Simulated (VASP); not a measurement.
# Ni (Fm-3m) in VASP: notebook

Ni is run at these levels: PBE; tasks: single point.

All numbers are computed with VASP 6.6.1; they aren't measurements. Logs are shortened: lines on timing, memory, paths and dates and some standing lists are left out, and cuts for length are marked.

### 1 The cell of the first run

Symmetry: Fm-3m, No. 225, cubic system. Conventional cell: a = 3.516 Å, b = 3.516 Å, c = 3.516 Å, α = 90.00°, β = 90.00°, γ = 90.00°. Ni (site symmetry m-3m) has 12 Ni at 2.49 Å within 3.3 Å.

### 2 Single point, PBE

The input, INCAR:

```
SYSTEM = Ni
PREC = Accurate
ENCUT = 520
EDIFF = 1E-6
ISMEAR = -1
SIGMA = 0.1
LREAL = .False.
LASPH = .True.
NELM = 60
ALGO = Normal
ISIF = 2
LWAVE = .False.
LCHARG = .False.
GGA = PE
NBANDS = 17
```

The input, KPOINTS:

```
Automatic mesh
0
Gamma
  7 14 14
  0 0 0
```

The input, POSCAR:

```
Ni
1.0
    0.0000000000      3.5160000000      3.5160000000
    1.7580000000      0.0000000000      1.7580000000
    1.7580000000      1.7580000000      0.0000000000
Ni
2
Direct
    0.0000000000      0.0000000000      0.0000000000
    0.5000000000      0.0000000000      0.0000000000
```

Potentials or basis: VASP PAW PBE potentials, release 64 (Ni).

Run with:

```sh
$ cat potpaw_PBE.64/Ni/POTCAR > POTCAR
$ mpirun -np 1 vasp_std > vasp.out
```

OUTCAR:

```text
SYSTEM = Ni
   PREC = Accurate
   ENCUT = 520
   EDIFF = 1E-6
   ISMEAR = -1
   LREAL = .False.
   LASPH = .True.
   NELM = 60
   ISIF = 2
   GGA = PE

 ion  position               nearest neighbor table
   1  0.000  0.000  0.000-   2 2.49   2 2.49   2 2.49   2 2.49   2 2.49   2 2.49
   2  0.500  0.000  0.000-   1 2.49   1 2.49   1 2.49   1 2.49   1 2.49   1 2.49

  LATTYP: Found a trigonal (rhomboedric) cell.
 ALAT       =     4.3062029678
 COS(alpha) =     0.8333333333

  Lattice vectors:

 A1 = (   1.7580000000,  -1.7580000000,  -3.5160000000)
 A2 = (   3.5160000000,  -1.7580000000,  -1.7580000000)
 A3 = (   1.7580000000,  -3.5160000000,  -1.7580000000)

Analysis of symmetry for initial positions (statically):
=====================================================================
 Subroutine PRICEL returns following result:

  LATTYP: Found a face centered cubic cell.
 ALAT       =     3.5160000000

  Lattice vectors:

 A1 = (   0.0000000000,   1.7580000000,   1.7580000000)
 A2 = (   1.7580000000,   0.0000000000,   1.7580000000)
 A3 = (   1.7580000000,   1.7580000000,   0.0000000000)

   2 primitive cells build up your supercell.

 Routine SETGRP: Setting up the symmetry group for a
 trigonal (rhombohedral) supercell.

 Subroutine GETGRP returns: Found 12 space group operations
 (whereof 12 operations were pure point group operations)
 out of a pool of 12 trial point group operations.

The static configuration has the point symmetry D_3d.

Analysis of symmetry for dynamics (positions and initial velocities):
=====================================================================
 Subroutine PRICEL returns following result:

  LATTYP: Found a face centered cubic cell.
 ALAT       =     3.5160000000

  Lattice vectors:

 A1 = (   0.0000000000,   1.7580000000,   1.7580000000)
 A2 = (   1.7580000000,   0.0000000000,   1.7580000000)
 A3 = (   1.7580000000,   1.7580000000,   0.0000000000)

   2 primitive cells build up your supercell.

 Routine SETGRP: Setting up the symmetry group for a
 trigonal (rhombohedral) supercell.

 Subroutine GETGRP returns: Found 12 space group operations
 (whereof 12 operations were pure point group operations)
 out of a pool of 12 trial point group operations.

The dynamic configuration has the point symmetry D_3d.

 Subroutine INISYM returns: Found 12 space group operations
 (whereof 12 operations are pure point group operations),
 and found     2 'primitive' translations

----------------------------------------------------------------------------------------

                                     Primitive cell

  volume of cell :      10.8664

  direct lattice vectors                    reciprocal lattice vectors
     0.000000000  1.758000000  1.758000000    -0.284414107  0.284414107  0.284414107
     1.758000000  0.000000000  1.758000000     0.284414107 -0.284414107  0.284414107
     1.758000000  1.758000000  0.000000000     0.284414107  0.284414107 -0.284414107

  length of vectors
     2.486187443  2.486187443  2.486187443     0.492619684  0.492619684  0.492619684

  position of ions in fractional coordinates (direct lattice)
     0.000000000  0.000000000  0.000000000

  ion indices of the primitive-cell ions
   primitive index   ion index
                 1           1

----------------------------------------------------------------------------------------

 KPOINTS: Automatic mesh

Automatic generation of k-mesh.
 Grid dimensions read from file:
 generate k-points for:    7   14   14

 Generating k-lattice:

  Cartesian coordinates                     Fractional coordinates (reciprocal lattice)
    -0.020315293  0.020315293  0.020315293     0.142857143  0.000000000  0.000000000
     0.020315293 -0.020315293  0.020315293     0.000000000  0.071428571  0.000000000
     0.020315293  0.020315293 -0.020315293     0.000000000  0.000000000  0.071428571

  Length of vectors
     0.035187120  0.035187120  0.035187120

  Shift w.r.t. Gamma in fractional coordinates (k-lattice)
     0.000000000  0.000000000  0.000000000

 -----------------------------------------------------------------------------
|                                                                             |
|           W    W    AA    RRRRR   N    N  II  N    N   GGGG   !!!           |
|           W    W   A  A   R    R  NN   N  II  NN   N  G    G  !!!           |
|           W    W  A    A  R    R  N N  N  II  N N  N  G       !!!           |
|           W WW W  AAAAAA  RRRRR   N  N N  II  N  N N  G  GGG   !            |
|           WW  WW  A    A  R   R   N   NN  II  N   NN  G    G                |
|           W    W  A    A  R    R  N    N  II  N    N   GGGG   !!!           |
|                                                                             |
|     Your reciprocal lattice and k-lattice belong to different lattice       |
|     classes:                                                                |
|                                                                             |
|        The reciprocal lattice is rhombohedral (trigonal),                   |
|        whereas your k-lattice is body-centered cubic.                       |
|                                                                             |
|     Results are often still useful ...                                      |
|                                                                             |
 -----------------------------------------------------------------------------

 Subroutine IBZKPT returns following result:
 ===========================================

 Found    144 irreducible k-points:

 Following reciprocal coordinates:
            Coordinates               Weight
  0.000000  0.000000  0.000000      1.000000
  0.142857  0.000000  0.000000      2.000000
  0.285714  0.000000  0.000000      2.000000
  0.428571  0.000000  0.000000      2.000000
  0.000000  0.071429  0.000000      6.000000
  0.142857  0.071429  0.000000      6.000000
[... 16 lines left out ...]
 -0.428571  0.214286  0.000000      6.000000
 -0.285714  0.214286  0.000000      6.000000
 [... further k-points ...]
   k-points           NKPTS =    144   k-points in BZ     NKDIM =    144   number of bands    NBANDS=     17
   number of dos      NEDOS =    301   number of ions     NIONS =      2
   total plane-waves  NPLWV =  12960
   dimension x,y,z NGX =    40 NGY =   18 NGZ =   18
   dimension x,y,z NGXF=    80 NGYF=   36 NGZF=   36
   ions per type =               2
   NGX,Y,Z   is equivalent  to a cutoff of  13.37, 12.04, 12.04 a.u.
   NGXF,Y,Z  is equivalent  to a cutoff of  26.75, 24.07, 24.07 a.u.
 SYSTEM =  Ni
   PREC   = accura    normal or accurate (medium, high low for compatibility)
   ISTART =      0    job   : 0-new  1-cont  2-samecut
   ICHARG =      2    charge: 1-file 2-atom 10-const
   ISPIN  =      1    spin polarized calculation?
   LNONCOLLINEAR =      F non collinear calculations
   LSORBIT =      F    spin-orbit coupling
   LASPH  =      T    aspherical Exc in radial PAW
   ENCUT  =  520.0 eV  38.22 Ry    6.18 a.u.   9.25  4.62  4.62*2*pi/ulx,y,z
   NELM   =     60;   NELMIN=  2; NELMDL= -5     # of ELM steps
   EDIFF  = 0.1E-05   stopping-criterion for ELM
   LREAL  =      F    real-space projection
[... 7 lines left out ...]
   TEBEG  =    0.0;   TEEND  =   0.0 temperature during run
   PSTRESS=    0.0 pullay stress
   NELECT =      20.0000    total number of electrons
   NUPDOWN=      -1.0000    fix difference up-down
   EMIN   =  10.00;   EMAX   =-10.00  energy-range for DOS
   EFERMI =   0.00;   METHOD = LEGACY
   ISMEAR =    -1;   SIGMA  =   0.10  broadening in eV -4-tet -1-fermi 0-gaus
   EFERMI_NEDOS =   21; number of points for ismear=-14 and -15
   IALGO  =     38    algorithm
   IMIX   =      4    mixing-type and parameters
     AMIX     =   0.40;   BMIX     =  1.00
     AMIX_MAG =   1.60;   BMIX_MAG =  1.00
  volume/ion in A,a.u.               =      10.87        73.33
  Fermi-wavevector in a.u.,A,eV,Ry     =   1.592377  3.009157 34.499821  2.535665
  Thomas-Fermi vector in A             =   2.690772
   LORBIT       =      0    0 simple, 1 ext, 2 COOP (PROOUT), +10 PAW based schemes
   GGA     = PE    functional components
   LHFCALC =     F    Hartree Fock is set to
   AEXX    =    0.0000 exact exchange contribution
   IVDW    =     0    specifies the selected vdW correction
   LEPSILON=     F    determine dielectric tensor
   LRPA    =     F    only Hartree local field effects (RPA)
 non-spin polarized calculation
  energy-cutoff  :      520.00
  volume of cell :       21.73
 maximum number of plane-waves:       602
 NGX is ok and might be reduce to    40
   NGX = 19   NGY =  9   NGZ =  9

 number of electron      20.0000023 magnetization

 Free energy of the ion-electron system (eV)
  ---------------------------------------------------
  ext. energy  EPLUGINS =         0.00000000
  ---------------------------------------------------
  free energy    TOTEN  =       -10.93222841 eV

  energy without entropy =      -10.75419926  energy(sigma->0) =      -10.84321384

 E-fermi :   9.2181     XC(G=0): -13.2622

 val. band max:        9.2058895011   @ k =  -0.1429   0.4286   0.1429
 cond. band min:       9.2219050750   @ k =   0.1429   0.3571   0.0714
 fundamental gap:      0.0160155738
 Fermi energy:         9.2180981877

 k-point     1 :       0.0000    0.0000    0.0000
  band No.  band energies     occupation
      1       0.3574      2.00000
      2       4.7814      2.00000
      3       7.3017      2.00000
      4       7.3017      2.00000
      5       7.3494      2.00000
      6       7.3494      2.00000
[... 9 lines left out ...]
     16      34.1344      0.00000
     17      34.1345      0.00000

 k-point     2 :       0.1429    0.0000    0.0000
  band No.  band energies     occupation
      1       0.5571      2.00000
      2       4.6630      2.00000
      3       7.2950      2.00000
      4       7.3333      2.00000
      5       7.3333      2.00000
      6       7.3942      2.00000
[... 9 lines left out ...]
     16      34.1835      0.00000
     17      34.1837      0.00000

 k-point     3 :       0.2857    0.0000    0.0000
  band No.  band energies     occupation
      1       1.1420      2.00000
      2       4.1616      2.00000
      3       7.1567      2.00000
      4       7.4163      2.00000
      5       7.4173      2.00000
      6       7.4173      2.00000
[... 9 lines left out ...]
     16      33.9731      0.00000
     17      34.3495      0.00000

 k-point     4 :       0.4286    0.0000    0.0000
  band No.  band energies     occupation
      1       2.0596      2.00000
      2       3.1741      2.00000
      3       7.0022      2.00000
      4       7.0099      2.00000
      5       7.5168      2.00000
      6       7.5168      2.00000
[... 9 lines left out ...]
     16      33.4711      0.00000
     17      34.6642      0.00000

 k-point     5 :       0.0000    0.0714    0.0000
  band No.  band energies     occupation
      1       0.5571      2.00000
      2       4.8870      2.00000
      3       7.2069      2.00000
      4       7.2950      2.00000
      5       7.3826      2.00000
      6       7.3942      2.00000
[... 9 lines left out ...]
     16      32.6808      0.00000
     17      32.9817      0.00000

 k-point     6 :       0.1429    0.0714    0.0000
  band No.  band energies     occupation
      1       0.6234      2.00000
      2       4.8525      2.00000
      3       7.2308      2.00000
      4       7.2506      2.00000
      5       7.3837      2.00000
      6       7.4249      2.00000
[... 9 lines left out ...]
     16      32.8763      0.00000
     17      33.6001      0.00000
[... 281 lines left out ...]
 k-point    21 :       0.2857    0.2143    0.0000
  band No.  band energies     occupation
      1       2.0717      2.00000
      2       5.6014      2.00000
      3       6.6693      2.00000
      4       6.8010      2.00000
      5       7.0696      2.00000
      6       7.7112      2.00000
[... 9 lines left out ...]
     16      30.7424      0.00000
     17      31.3013      0.00000

 k-point    22 :       0.4286    0.2143    0.0000
  band No.  band energies     occupation
      1       2.5891      2.00000
      2       5.2322      2.00000
      3       6.5977      2.00000
      4       6.7197      2.00000
      5       6.9406      2.00000
      6       7.8545      2.00000
[... 9 lines left out ...]
     16      29.8911      0.00000
     17      30.6745      0.00000

 k-point    23 :      -0.4286    0.2143    0.0000
  band No.  band energies     occupation
      1       3.3730      2.00000
      2       4.3806      2.00000
      3       6.4103      2.00000
      4       6.6458      2.00000
      5       7.2010      2.00000
      6       7.6478      2.00000
[... 9 lines left out ...]
     16      28.8673      0.00000
     17      29.6896      0.00000

 k-point    24 :      -0.2857    0.2143    0.0000
  band No.  band energies     occupation
      1       3.3956      2.00000
      2       4.2795      2.00000
      3       6.2960      2.00000
      4       6.7532      2.00000
      5       7.4195      2.00000
      6       7.4251      2.00000
[... 9 lines left out ...]
     16      28.1387      0.00000
     17      28.2719      0.00000

 [... further k-points ...]

------------------------ aborting loop because EDIFF is reached ----------------------------------------

  FORCE on cell =-STRESS in cart. coord.  units (eV):
  Direction    XX          YY          ZZ          XY          YZ          ZX
  --------------------------------------------------------------------------------------
  -------------------------------------------------------------------------------------
  Total       -0.0278977     -0.0278977     -0.0278977      0.0000528     -0.0000528      0.0000528
  in kB       -2.0566573     -2.0566573     -2.0566573      0.0038934     -0.0038934      0.0038934
  external PRESSURE =      -2.0566573 kB  Pullay stress =       0.0000000 kB

 VOLUME and BASIS-vectors are now :
 -----------------------------------------------------------------------------
  energy-cutoff  :      520.00
  volume of cell :       21.73
      direct lattice vectors                 reciprocal lattice vectors
     0.000000000  3.516000000  3.516000000    -0.142207053  0.142207053  0.142207053
     1.758000000  0.000000000  1.758000000     0.284414107 -0.284414107  0.284414107
     1.758000000  1.758000000  0.000000000     0.284414107  0.284414107 -0.284414107

 POSITION                                       TOTAL-FORCE (eV/Angst)
 -----------------------------------------------------------------------------------
      0.00000      0.00000      0.00000        -0.000000      0.000000      0.000000
      0.00000      1.75800      1.75800         0.000000     -0.000000     -0.000000
 -----------------------------------------------------------------------------------
    total drift:                               -0.000000     -0.000000     -0.000000

  FREE ENERGIE OF THE ION-ELECTRON SYSTEM (eV)
  ---------------------------------------------------
  free  energy   TOTEN  =       -10.9322284093 eV

  energy  without entropy=      -10.7541992627  energy(sigma->0) =      -10.84321384
```

It took 61 s on 1 thread of Intel Xeon 8259CL, shared host; peak memory 0.17 GiB.

What came out:

```
Free energy            : -10.9322 eV
Pressure               : -0.2 GPa
Band gap on the k mesh : zero (bands 10 and 11 overlap by 0.80 eV)
```

Levels at points of the mesh, in eV from the Fermi level:
```tsv
k point	band 8	band 9	band 10	band 11	band 12	band 13
(0.00, 0.00, 0.00)	-0.77	-0.77	-0.15	-0.03	-0.03	6.06
(0.00, 0.50, 0.00)	-0.03	-0.03	0.15	0.15	2.61	6.06
```

Caveat: the run has no spin polarisation.

[end of part 1 of 2]
